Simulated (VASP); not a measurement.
# BaZrO3 (Pm-3m) in VASP: further runs

Runs on BaZrO3. Level: PBE. Tasks: single point.

All numbers are computed with VASP 6.6.1; they aren't measurements. Logs are shortened: lines on timing, memory, paths and dates and some standing lists are left out, and cuts for length are marked.

## (1) The cell of the first run

Symmetry: Pm-3m, No. 221, cubic system. Conventional cell: a = 4.106 Å, b = 4.106 Å, c = 4.106 Å, α = 90.00°, β = 90.00°, γ = 90.00°. Ba (site symmetry m-3m) has 12 O at 2.90 Å and 8 Zr at 3.56 Å within 3.8 Å. Within 2.7 Å of Zr (site symmetry m-3m) lie 6 O at 2.05 Å. O (site symmetry 4/mmm) has 2 Zr at 2.05 Å within 2.7 Å.

## (2) Single point, PBE (strain -2.4%)

INCAR reads:

```
SYSTEM = BaZrO3
PREC = Accurate ; ENCUT = 520
EDIFF = 1E-6 ; ISMEAR = -1
SIGMA = 0.02 ; LREAL = .False.
LASPH = .True. ; NELM = 80
ALGO = Normal ; ISIF = 2
LWAVE = .False. ; LCHARG = .True.
GGA = PE ; LELF = .True.
LVHAR = .True. ; NBANDS = 28
```

KPOINTS reads:

```
regular mesh
0
Gamma
  6 6 6
  0 0 0
```

POSCAR reads:

```
BaZrO3
1.0
    4.1056849517      0.0000000000      0.0000000000
    0.0000000000      4.1056849517      0.0000000000
    0.0000000000      0.0000000000      4.1056849517
Ba Zr O
1 1 3
Direct
    0.0000000000      0.0000000000      0.0000000000
    0.5000000000      0.5000000000      0.5000000000
    0.0000000000      0.5000000000      0.5000000000
    0.5000000000      0.0000000000      0.5000000000
    0.5000000000      0.5000000000      0.0000000000
```

Potentials or basis: VASP PAW PBE potentials, release 64 (Ba_sv, Zr_sv, O).

Run with:

```sh
> cat potpaw_PBE.64/Ba_sv/POTCAR potpaw_PBE.64/Zr_sv/POTCAR potpaw_PBE.64/O/POTCAR > POTCAR
> mpirun -np 1 vasp_std > vasp.out
```

OUTCAR:

```text
SYSTEM = BaZrO3
   PREC = Accurate
   ENCUT = 520
   EDIFF = 1E-6
   ISMEAR = -1
   LREAL = .False.
   LASPH = .True.
   NELM = 80
   ISIF = 2
   GGA = PE

 ion  position               nearest neighbor table
   1  0.000  0.000  0.000-   3 2.90   4 2.90   5 2.90   3 2.90   4 2.90   3 2.90   5 2.90   3 2.90
                             4 2.90   5 2.90   4 2.90   5 2.90   2 3.56   2 3.56   2 3.56   2 3.56
   2  0.500  0.500  0.500-   3 2.05   4 2.05   5 2.05   5 2.05   4 2.05   3 2.05   1 3.56   1 3.56
                             1 3.56   1 3.56   1 3.56   1 3.56   1 3.56   1 3.56
   3  0.000  0.500  0.500-   2 2.05   2 2.05   1 2.90   1 2.90   1 2.90   1 2.90
   4  0.500  0.000  0.500-   2 2.05   2 2.05   1 2.90   1 2.90   1 2.90   1 2.90
   5  0.500  0.500  0.000-   2 2.05   2 2.05   1 2.90   1 2.90   1 2.90   1 2.90

  LATTYP: Found a simple cubic cell.
 ALAT       =     4.1056849517

  Lattice vectors:

 A1 = (   4.1056849517,   0.0000000000,   0.0000000000)
 A2 = (   0.0000000000,   4.1056849517,   0.0000000000)
 A3 = (   0.0000000000,   0.0000000000,   4.1056849517)

Analysis of symmetry for initial positions (statically):
=====================================================================
 Subroutine PRICEL returns:
 Original cell was already a primitive cell.

 Routine SETGRP: Setting up the symmetry group for a
 simple cubic supercell.

 Subroutine GETGRP returns: Found 48 space group operations
 (whereof 48 operations were pure point group operations)
 out of a pool of 48 trial point group operations.

The static configuration has the point symmetry O_h .

Analysis of symmetry for dynamics (positions and initial velocities):
=====================================================================
 Subroutine PRICEL returns:
 Original cell was already a primitive cell.

 Routine SETGRP: Setting up the symmetry group for a
 simple cubic supercell.

 Subroutine GETGRP returns: Found 48 space group operations
 (whereof 48 operations were pure point group operations)
 out of a pool of 48 trial point group operations.

The dynamic configuration has the point symmetry O_h .

 Subroutine INISYM returns: Found 48 space group operations
 (whereof 48 operations are pure point group operations),
 and found     1 'primitive' translations

----------------------------------------------------------------------------------------

                                     Primitive cell

  volume of cell :      69.2081

  direct lattice vectors                    reciprocal lattice vectors
     4.105684952  0.000000000  0.000000000     0.243564719  0.000000000  0.000000000
     0.000000000  4.105684952  0.000000000     0.000000000  0.243564719  0.000000000
     0.000000000  0.000000000  4.105684952     0.000000000  0.000000000  0.243564719

  length of vectors
     4.105684952  4.105684952  4.105684952     0.243564719  0.243564719  0.243564719

  position of ions in fractional coordinates (direct lattice)
     0.000000000  0.000000000  0.000000000
     0.500000000  0.500000000  0.500000000
     0.000000000  0.500000000  0.500000000
     0.500000000  0.000000000  0.500000000
     0.500000000  0.500000000  0.000000000

  ion indices of the primitive-cell ions
   primitive index   ion index
                 1           1
                 2           2
                 3           3
                 4           4
                 5           5

----------------------------------------------------------------------------------------

 KPOINTS: regular mesh

Automatic generation of k-mesh.
 Grid dimensions read from file:
 generate k-points for:    6    6    6

 Generating k-lattice:

  Cartesian coordinates                     Fractional coordinates (reciprocal lattice)
     0.040594120  0.000000000  0.000000000     0.166666667  0.000000000  0.000000000
     0.000000000  0.040594120  0.000000000     0.000000000  0.166666667  0.000000000
     0.000000000  0.000000000  0.040594120     0.000000000  0.000000000  0.166666667

  Length of vectors
     0.040594120  0.040594120  0.040594120

  Shift w.r.t. Gamma in fractional coordinates (k-lattice)
     0.000000000  0.000000000  0.000000000

 Subroutine IBZKPT returns following result:
 ===========================================

 Found     20 irreducible k-points:

 Following reciprocal coordinates:
            Coordinates               Weight
  0.000000  0.000000  0.000000      1.000000
  0.166667  0.000000  0.000000      6.000000
  0.333333  0.000000  0.000000      6.000000
  0.500000  0.000000  0.000000      3.000000
  0.166667  0.166667  0.000000     12.000000
  0.333333  0.166667  0.000000     24.000000
[... 12 lines left out ...]
  0.500000  0.500000  0.333333      6.000000
  0.500000  0.500000  0.500000      1.000000
   k-points           NKPTS =     20   k-points in BZ     NKDIM =     20   number of bands    NBANDS=     28
   number of dos      NEDOS =    301   number of ions     NIONS =      5
   total plane-waves  NPLWV =  32768
   dimension x,y,z NGX =    32 NGY =   32 NGZ =   32
   dimension x,y,z NGXF=    64 NGYF=   64 NGZF=   64
   ions per type =               1   1   3
   NGX,Y,Z   is equivalent  to a cutoff of  12.96, 12.96, 12.96 a.u.
   NGXF,Y,Z  is equivalent  to a cutoff of  25.91, 25.91, 25.91 a.u.
 SYSTEM =  BaZrO3
   PREC   = accura    normal or accurate (medium, high low for compatibility)
   ISTART =      0    job   : 0-new  1-cont  2-samecut
   ICHARG =      2    charge: 1-file 2-atom 10-const
   ISPIN  =      1    spin polarized calculation?
   LNONCOLLINEAR =      F non collinear calculations
   LSORBIT =      F    spin-orbit coupling
   LASPH  =      T    aspherical Exc in radial PAW
   ENCUT  =  520.0 eV  38.22 Ry    6.18 a.u.   7.63  7.63  7.63*2*pi/ulx,y,z
   NELM   =     80;   NELMIN=  2; NELMDL= -5     # of ELM steps
   EDIFF  = 0.1E-05   stopping-criterion for ELM
   LREAL  =      F    real-space projection
[... 7 lines left out ...]
   TEBEG  =    0.0;   TEEND  =   0.0 temperature during run
   PSTRESS=    0.0 pullay stress
   NELECT =      40.0000    total number of electrons
   NUPDOWN=      -1.0000    fix difference up-down
   EMIN   =  10.00;   EMAX   =-10.00  energy-range for DOS
   EFERMI =   0.00;   METHOD = LEGACY
   ISMEAR =    -1;   SIGMA  =   0.02  broadening in eV -4-tet -1-fermi 0-gaus
   EFERMI_NEDOS =   21; number of points for ismear=-14 and -15
   IALGO  =     38    algorithm
   IMIX   =      4    mixing-type and parameters
     AMIX     =   0.40;   BMIX     =  1.00
     AMIX_MAG =   1.60;   BMIX_MAG =  1.00
  volume/ion in A,a.u.               =      13.84        93.41
  Fermi-wavevector in a.u.,A,eV,Ry     =   1.363670  2.576962 25.301329  1.859595
  Thomas-Fermi vector in A             =   2.490052
   LORBIT       =      0    0 simple, 1 ext, 2 COOP (PROOUT), +10 PAW based schemes
   GGA     = PE    functional components
   LHFCALC =     F    Hartree Fock is set to
   AEXX    =    0.0000 exact exchange contribution
   IVDW    =     0    specifies the selected vdW correction
   LEPSILON=     F    determine dielectric tensor
   LRPA    =     F    only Hartree local field effects (RPA)
 non-spin polarized calculation
  energy-cutoff  :      520.00
  volume of cell :       69.21
 maximum number of plane-waves:      1888
 NGX is ok and might be reduce to    32
   NGX = 15   NGY = 15   NGZ = 15

 number of electron      40.0000022 magnetization

 Free energy of the ion-electron system (eV)
  ---------------------------------------------------
  ext. energy  EPLUGINS =         0.00000000
  ---------------------------------------------------
  free energy    TOTEN  =       -41.38179751 eV

  energy without entropy =      -41.38179751  energy(sigma->0) =      -41.38179751

 E-fermi :   4.8260     XC(G=0): -11.0878

 val. band max:        4.2450132995   @ k =   0.5000   0.5000   0.5000
 cond. band min:       7.5631441154   @ k =   0.0000   0.0000   0.0000
 fundamental gap:      3.3181308159
 Fermi energy:         4.8259895133

 k-point     1 :       0.0000    0.0000    0.0000
  band No.  band energies     occupation
      1     -42.3872      2.00000
      2     -20.8904      2.00000
      3     -20.6405      2.00000
      4     -20.6405      2.00000
      5     -20.6405      2.00000
      6     -12.2251      2.00000
[... 20 lines left out ...]
     27      12.3708      0.00000
     28      12.3708      0.00000

 k-point     2 :       0.1667    0.0000    0.0000
  band No.  band energies     occupation
      1     -42.3860      2.00000
      2     -20.9679      2.00000
      3     -20.6381      2.00000
      4     -20.6381      2.00000
      5     -20.6285      2.00000
      6     -12.2574      2.00000
[... 20 lines left out ...]
     27      12.3738      0.00000
     28      12.8020      0.00000

 k-point     3 :       0.3333    0.0000    0.0000
  band No.  band energies     occupation
      1     -42.3835      2.00000
      2     -21.1210      2.00000
      3     -20.6332      2.00000
      4     -20.6332      2.00000
      5     -20.5969      2.00000
      6     -12.4087      2.00000
[... 20 lines left out ...]
     27      12.3750      0.00000
     28      12.7770      0.00000

 k-point     4 :       0.5000    0.0000    0.0000
  band No.  band energies     occupation
      1     -42.3823      2.00000
      2     -21.1949      2.00000
      3     -20.6308      2.00000
      4     -20.6308      2.00000
      5     -20.5794      2.00000
      6     -12.4877      2.00000
[... 454 lines left out ...]
     27      12.8858      0.00000
     28      13.5988      0.00000

 k-point    19 :       0.5000    0.5000    0.3333
  band No.  band energies     occupation
      1     -42.3739      2.00000
      2     -20.9590      2.00000
      3     -20.9590      2.00000
      4     -20.8766      2.00000
      5     -20.7263      2.00000
      6     -11.1636      2.00000
[... 20 lines left out ...]
     27      13.1576      0.00000
     28      13.9418      0.00000

 k-point    20 :       0.5000    0.5000    0.5000
  band No.  band energies     occupation
      1     -42.3727      2.00000
      2     -20.9554      2.00000
      3     -20.9554      2.00000
      4     -20.9554      2.00000
      5     -20.7141      2.00000
      6     -10.8101      2.00000
[... 20 lines left out ...]
     27      13.8046      0.00000
     28      13.8046      0.00000

------------------------ aborting loop because EDIFF is reached ----------------------------------------

  FORCE on cell =-STRESS in cart. coord.  units (eV):
  Direction    XX          YY          ZZ          XY          YZ          ZX
  --------------------------------------------------------------------------------------
  -------------------------------------------------------------------------------------
  Total        7.4469381      7.4469381      7.4469381      0.0000000     -0.0000000      0.0000000
  in kB      172.3976983    172.3976983    172.3976983      0.0000000     -0.0000000      0.0000000
  external PRESSURE =     172.3976983 kB  Pullay stress =       0.0000000 kB

 VOLUME and BASIS-vectors are now :
 -----------------------------------------------------------------------------
  energy-cutoff  :      520.00
  volume of cell :       69.21
      direct lattice vectors                 reciprocal lattice vectors
     4.105684952  0.000000000  0.000000000     0.243564719  0.000000000  0.000000000
     0.000000000  4.105684952  0.000000000     0.000000000  0.243564719  0.000000000
     0.000000000  0.000000000  4.105684952     0.000000000  0.000000000  0.243564719

 POSITION                                       TOTAL-FORCE (eV/Angst)
 -----------------------------------------------------------------------------------
      0.00000      0.00000      0.00000         0.000000      0.000000      0.000000
      2.05284      2.05284      2.05284         0.000000      0.000000      0.000000
      0.00000      2.05284      2.05284         0.000000      0.000000      0.000000
      2.05284      0.00000      2.05284         0.000000      0.000000      0.000000
      2.05284      2.05284      0.00000         0.000000      0.000000      0.000000
 -----------------------------------------------------------------------------------
    total drift:                                0.000000     -0.000000     -0.000000

  FREE ENERGIE OF THE ION-ELECTRON SYSTEM (eV)
  ---------------------------------------------------
  free  energy   TOTEN  =       -41.3817975059 eV

  energy  without entropy=      -41.3817975059  energy(sigma->0) =      -41.38179751
```

It took 18 s on 1 thread of Intel Xeon Platinum 8488C (Sapphire Rapids), shared host; peak memory 0.19 GiB.

Results:

* Free energy: -41.3818 eV
* Pressure: 17.2 GPa
* Band gap on the k mesh: 3.32 eV (least direct gap 3.46 eV)

Caveat: the cell differs from its parent crystal (strain -2.4%); the cell stands under pressure; spin-orbit coupling is left out, which moves the levels of the heavy elements. A k mesh can miss the band edges.

## (3) Single point, PBE

This run uses another cell than the first one, of 14.87 Å³/atom.

INCAR reads:

```
SYSTEM = BaZrO3
ALGO = Normal
EDIFF = 1E-6
ENCUT = 520
GGA = PE
ISIF = 2
ISMEAR = -1
LASPH = .True.
LCHARG = .False.
LREAL = .False.
LWAVE = .False.
NBANDS = 28
NELM = 60
PREC = Accurate
SIGMA = 0.02
```

KPOINTS reads:

```
k-points
0
Gamma
  6 6 6
  0 0 0
```

Edit POSCAR of step 2 so:

```diff
@@ -2,5 +2,5 @@
 1.0
-    4.1056849517      0.0000000000      0.0000000000
-    0.0000000000      4.1056849517      0.0000000000
-    0.0000000000      0.0000000000      4.1056849517
+    4.2053517891      0.0000000000      0.0000000000
+    0.0000000000      4.2053517891      0.0000000000
+    0.0000000000      0.0000000000      4.2053517891
 Ba Zr O
```

Potentials or basis: VASP PAW PBE potentials, release 64 (Ba_sv, Zr_sv, O).

Run with:

```sh
> cat potpaw_PBE.64/Ba_sv/POTCAR potpaw_PBE.64/Zr_sv/POTCAR potpaw_PBE.64/O/POTCAR > POTCAR
> mpirun -np 1 vasp_std > vasp.out
```

Wall time 18 s (1 thread of Intel Xeon Platinum 8488C (Sapphire Rapids), shared host); peak memory 0.2 GiB.

The run converged. Its results:

```yaml
Free_energy: -41.7066 eV
Pressure: 3.4 GPa
Band_gap_on_the_k_mesh: 3.17 eV (least direct gap 3.40 eV)
```

Levels at points of the mesh, in eV from the valence-band top:
| k point | band 16 | band 17 | band 18 | band 19 | band 20 | band 21 | band 22 | band 23 | band 24 | band 25 |
| --- | --- | --- | --- | --- | --- | --- | --- | --- | --- | --- |
| (0.00, 0.00, 0.00) | -0.97 | -0.97 | -0.24 | -0.24 | -0.24 | 3.17 | 3.17 | 3.17 | 4.64 | 4.64 |
| (0.50, 0.00, 0.00) | -1.72 | -1.72 | -1.65 | -0.47 | -0.47 | 3.60 | 5.64 | 5.64 | 6.39 | 6.63 |
| (0.50, 0.50, 0.00) | -2.37 | -0.93 | -0.93 | -0.81 | -0.08 | 5.61 | 5.61 | 6.40 | 6.44 | 7.62 |
| (0.50, 0.50, 0.50) | -2.53 | -2.53 | 0.00 | 0.00 | 0.00 | 5.94 | 5.94 | 5.94 | 6.91 | 6.91 |

Caveat: the cell stands under pressure; spin-orbit coupling is left out, which moves the levels of the heavy elements. A k mesh can miss the band edges.
